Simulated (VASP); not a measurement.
# Al16CN15 (a cell with a defect) in VASP: further runs, part 2 of 2

VASP 6.6.1. The steps go on from the part before.

## 4. Single point, r2SCAN

File POSCAR:

```
Al16CN15
1.0
    6.2595139326      0.0000000578      0.0000000000
   -3.1297570163      5.4208980521      0.0000000000
    0.0000000000      0.0000000000     10.0348065068
Al N C
16 15 1
Direct
    0.3324607873      0.1648601114      0.2518829417
    0.1671754685      0.3339863365      0.5006513523
    0.3338827658      0.1700991309      0.7500726683
    0.1678799319      0.3325600827      1.0012097469
    0.3345091158      0.6615182322      0.2526965447
    0.1813708639      0.8422505280      0.5002379111
    0.3324377671      0.6645124050      0.7507599008
    0.1692880535      0.8339466363      0.9978448822
    0.8375340884      0.1641965012      0.2521244032
    0.6587906947      0.3193964357      0.4968206992
    0.8383290208      0.1688078464      0.7500286456
    0.6656531446      0.3297078395      0.9985506229
    0.8350415506      0.6581944202      0.2337380252
    0.6588636587      0.8404422405      0.5024296108
    0.8364082992      0.6693715212      0.7499733457
    0.6673453287      0.8317568974      0.9982910672
    0.3313281261      0.1685517428      0.4399977456
    0.1692674506      0.3300753398      0.1906435351
    0.3329325995      0.1678737506      0.9397338114
    0.1692114214      0.3335097086      0.6904433200
    0.3320987629      0.6680080763      0.4405934551
    0.1715886922      0.8295958284      0.1911401901
    0.3338887099      0.6670183050      0.9411446581
    0.1715867940      0.8351607949      0.6914920074
    0.8328959652      0.1677091741      0.4402307921
    0.6658649828      0.3234591586      0.1901064067
    0.8328629141      0.1666296574      0.9408953259
    0.6715612045      0.3356578747      0.6900248242
    0.6711117364      0.8290880569      0.1925255076
    0.8334685268      0.6662074304      0.9416199865
    0.6683379045      0.8333086840      0.6934349476
    0.8327488507      0.6707677454      0.4566680010
```

File INCAR.step1:

```
SYSTEM = Al16CN15
PREC = Accurate
ENCUT = 520
ISMEAR = -1
SIGMA = 0.01
LREAL = Auto
LASPH = .True.
NELM = 80
NELECT = 126.0
NBANDS = 86
GGA = PE
ALGO = Normal
EDIFF = 1E-4
LWAVE = .True.
LCHARG = .False.
```

File INCAR.step2:

```
SYSTEM = Al16CN15
PREC = Accurate
ENCUT = 520
EDIFF = 1E-6
ISMEAR = -1
SIGMA = 0.01
LREAL = Auto
LASPH = .True.
NELM = 80
ALGO = Normal
ISIF = 2
LWAVE = .False.
LCHARG = .False.
METAGGA = R2SCAN
LMIXTAU = .True.
NELECT = 126.0
NBANDS = 86
ISTART = 1
```

File KPOINTS:

```
Automatic mesh
0
Gamma
  1 1 1
  0.25 0.25 0.25
```

On the command line:

```console
> cat potpaw_PBE.64/Al/POTCAR potpaw_PBE.64/N/POTCAR potpaw_PBE.64/C/POTCAR > POTCAR
> cp INCAR.step1 INCAR
> mpirun -np 1 vasp_std > vasp.out
> cp INCAR.step2 INCAR
> mpirun -np 1 vasp_std > vasp.out
```

It took 11 min on 1 thread of Intel Xeon Platinum 8488C (Sapphire Rapids), shared host; peak memory 0.51 GiB.

Results (log left out):

```yaml
Free_energy: -311.8380 eV
Largest_force: 0.382 eV/Å
```

Forces on the atoms (eV/Å):
```
Al   0.058 -0.125  0.009
Al  -0.200  0.095  0.023
Al   0.137  0.007 -0.036
Al  -0.205  0.088 -0.011
Al   0.123 -0.037  0.021
Al   0.037  0.103  0.001
Al   0.194 -0.112  0.082
Al  -0.068  0.004  0.049
Al   0.136 -0.072  0.048
Al  -0.040 -0.088  0.144
Al   0.081  0.013  0.108
Al  -0.049  0.089 -0.109
Al   0.156 -0.013 -0.349
Al  -0.247  0.229 -0.013
Al   0.116 -0.131  0.095
Al  -0.106  0.147 -0.004
N    0.260 -0.129 -0.080
N   -0.159  0.086  0.000
N    0.214 -0.149  0.026
N   -0.154  0.095 -0.036
N    0.213 -0.077  0.044
N   -0.267  0.088  0.014
N    0.099 -0.110 -0.040
N   -0.254  0.033 -0.003
N    0.154 -0.140 -0.001
N   -0.123  0.219  0.095
N    0.224 -0.105 -0.095
N   -0.236  0.063 -0.095
N   -0.229 -0.014  0.050
N    0.193 -0.106  0.001
N   -0.174  0.120 -0.135
C    0.118 -0.074  0.196
```

Levels at points of the mesh, in eV from the Fermi level:
| k point | band 60 | band 61 | band 62 | band 63 | band 64 | band 65 | band 66 | band 67 |
| --- | --- | --- | --- | --- | --- | --- | --- | --- |
| (0.25, 0.25, 0.25) | -0.94 | -0.73 | -0.53 | -0.18 | 0.19 | 5.95 | 6.45 | 6.66 |

Caveat: the k points lie up to 0.58 Å⁻¹ apart; the cell carries a net charge on a neutralising background, which shifts energy and pressure; the cell is charged against a uniform background, so pressure and absolute levels hang on convention; the PAW data sets were made with another functional, which shifts forces and pressure a little.

## 5. Single point, PBE, collinear spin

File INCAR:

```
PREC = Accurate
ENCUT = 520
EDIFF = 1E-7
ISMEAR = 0
SIGMA = 0.01
LREAL = Auto
LASPH = T
NELM = 150
ALGO = Normal
ISIF = 2
LWAVE = F
LCHARG = F
ISPIN = 2
MAGMOM = 0 0 0 0 0 0 0 0 0 0 0 0 0.02 0.01 0 0 0 0 0 0 0.01 0.06 0.02 0.02 0.01 0.04 0.01 0.03 0.01 0 0.07 0.37
LORBIT = 11
NUPDOWN = 1.0
GGA = PE
NBANDS = 90
```

KPOINTS is that of step 4.

File POSCAR:

```
Al16CN15
1.0
    6.2595139307      0.0000000618      0.0000000000
   -3.1297570188      5.4208980485      0.0000000000
    0.0000000000      0.0000000000     10.0348065100
Al N C
16 15 1
Direct
    0.3312269578      0.1671699713      0.2523508731
    0.1682477922      0.3330337072      0.4996291420
    0.3343692860      0.1666851227      0.7513893051
    0.1660942398      0.3339916129      1.0010130096
    0.3295618429      0.6670789398      0.2507595230
    0.1753272180      0.8374871573      0.5030487874
    0.3345581618      0.6644310840      0.7499593577
    0.1649932284      0.8339999494      0.9987803759
    0.8321038149      0.1695965975      0.2504668778
    0.6645863274      0.3262807122      0.5020122495
    0.8360764685      0.1656182538      0.7499690711
    0.6655653175      0.3340172521      0.9989161027
    0.8258015166      0.6699037266      0.2452233147
    0.6639596684      0.8382543425      0.4960718431
    0.8357244492      0.6650988424      0.7479480514
    0.6653489513      0.8348458296      0.9986931177
    0.3337926446      0.1678071524      0.4411804105
    0.1661927194      0.3331021017      0.1905280042
    0.3308301051      0.1686596707      0.9407925175
    0.1692518095      0.3312622912      0.6899148566
    0.3326243889      0.6679164883      0.4396277041
    0.1640938592      0.8326588839      0.1899184231
    0.3313998392      0.6680958616      0.9398899481
    0.1731047828      0.8334426327      0.6935013843
    0.8335698789      0.1687897754      0.4393163540
    0.6644703019      0.3329857386      0.1892695955
    0.8324586533      0.1689762380      0.9397307774
    0.6678614372      0.3281731324      0.6929652830
    0.6629509306      0.8361750100      0.1878229965
    0.8307631551      0.6686518554      0.9393209264
    0.6696344523      0.8304043364      0.6886268969
    0.8368766530      0.6659207078      0.4452033847
```

Potentials or basis: VASP PAW PBE potentials, release 64 (Al, N, C).

On the command line:

```console
> cat potpaw_PBE.64/Al/POTCAR potpaw_PBE.64/N/POTCAR potpaw_PBE.64/C/POTCAR > POTCAR
> mpirun -np 1 vasp_std > vasp.out
```

OUTCAR:

```text
PREC = Accurate
   ENCUT = 520
   EDIFF = 1E-7
   ISMEAR = 0
   LREAL = Auto
   LASPH = T
   NELM = 150
   ISIF = 2
   ISPIN = 2
   LORBIT = 11
   NUPDOWN = 1.0
   GGA = PE

 ion  position               nearest neighbor table
   1  0.331  0.167  0.252-  17 1.89  18 1.90  26 1.91  22 1.92   2 3.06   6 3.09  10 3.09   4 3.10
                             8 3.12  13 3.12  12 3.12   5 3.13   9 3.13   9 3.13   5 3.13  13 3.14
   2  0.168  0.333  0.500-  17 1.89  20 1.91  25 1.91  21 1.91   1 3.06   5 3.08   7 3.09  11 3.09
                             9 3.09   3 3.10   6 3.12  14 3.13  10 3.13  10 3.13  14 3.13   6 3.14
   3  0.334  0.167  0.751-  20 1.89  24 1.90  28 1.90  19 1.90  12 3.06   6 3.07   8 3.07  10 3.08
                             4 3.10   2 3.10   7 3.12  11 3.12  15 3.13  15 3.13  11 3.14   7 3.14
[... 1258 lines left out ...]
     -1.52367      4.53993      5.04800        -0.050177      0.055674     -0.095540
[... 24 lines left out ...]
      1.59262      4.50154      6.91024        -0.192208      0.136350      0.054917
      3.15427      3.60989      4.46753         0.020983     -0.027981      0.146285
 -----------------------------------------------------------------------------------
    total drift:                               -0.010826      0.005738      0.016348

  FREE ENERGIE OF THE ION-ELECTRON SYSTEM (eV)
  ---------------------------------------------------
  free  energy   TOTEN  =      -237.2952721549 eV

  energy  without entropy=     -237.2952721549  energy(sigma->0) =     -237.29527215

 total charge

# of ion       s       p       d       tot
------------------------------------------
    1        0.372   0.427   0.000   0.800
    2        0.372   0.426   0.000   0.798
    3        0.375   0.435   0.000   0.810
    4        0.374   0.430   0.000   0.804
    5        0.373   0.429   0.000   0.802
    6        0.389   0.455   0.000   0.844
[... 24 lines left out ...]
   31        1.233   2.588   0.000   3.821
   32        0.884   1.596   0.000   2.480
--------------------------------------------------
tot         25.383  47.671   0.000  73.053

 magnetization (x)

# of ion       s       p       d       tot
------------------------------------------
    1       -0.000  -0.000   0.000  -0.001
    2        0.000   0.000   0.000   0.000
    3       -0.000   0.001   0.000   0.001
    4       -0.000   0.000   0.000  -0.000
    5       -0.000  -0.000   0.000  -0.001
    6       -0.002  -0.002   0.000  -0.004
[... 24 lines left out ...]
   31        0.003   0.058   0.000   0.061
   32        0.012   0.277   0.000   0.289
--------------------------------------------------
tot          0.023   0.562   0.000   0.585
```

Wall time 11 min (1 thread of Intel Xeon Platinum 8488C (Sapphire Rapids), shared host); peak memory 0.72 GiB.

What came out:

```yaml
Free_energy: -237.2953 eV
Pressure: 1.7 GPa
Largest_force: 0.257 eV/Å
Net_moment: 1.00 μB per cell
Site_moments: Al -0.00, +0.00, +0.04, +0.01 (each value once); N -0.00, +0.00, +0.01, +0.05, +0.02, +0.04, +0.03, +0.06 (each value once); C +0.29 μB
Valence_electrons_inside_the_program's_atomic_spheres: Al 0.80, 0.81, 0.84, 0.83 (each value once); N 3.85, 3.84, 3.83, 3.86, 3.82 (each value once); C 2.48
```

Forces in eV/Å, atoms in the order of the input:
```
Al   0.088 -0.086  0.006
Al  -0.181  0.103 -0.029
Al   0.093 -0.050 -0.010
Al  -0.129  0.100  0.010
Al   0.087 -0.072  0.056
Al  -0.050  0.056 -0.096
Al   0.167 -0.073  0.025
Al  -0.094  0.033  0.054
Al   0.120 -0.039  0.064
Al  -0.075 -0.001 -0.094
Al   0.135 -0.086 -0.013
Al  -0.116  0.084  0.002
Al   0.230 -0.110 -0.033
Al  -0.061  0.039  0.003
Al   0.095 -0.054  0.026
Al  -0.120  0.055 -0.012
N    0.197 -0.114 -0.016
N   -0.154  0.084 -0.017
N    0.195 -0.093  0.007
N   -0.167  0.097  0.028
N    0.171 -0.093  0.016
N   -0.199  0.131 -0.041
N    0.156 -0.125 -0.004
N   -0.220  0.072 -0.051
N    0.170 -0.097  0.010
N   -0.147  0.120 -0.020
N    0.164 -0.113  0.004
N   -0.178  0.142 -0.063
N   -0.184  0.090  0.011
N    0.179 -0.107 -0.021
N   -0.192  0.136  0.055
C    0.021 -0.028  0.146
```

Stress tensor (GPa, compression positive):
```
 1.37 -0.77  0.92
-0.77  0.55 -0.31
 0.92 -0.31  3.10
```

Caveat: the k points lie up to 0.58 Å⁻¹ apart; the total moment is fixed, so each spin has its own Fermi level and the state may be an excited one.
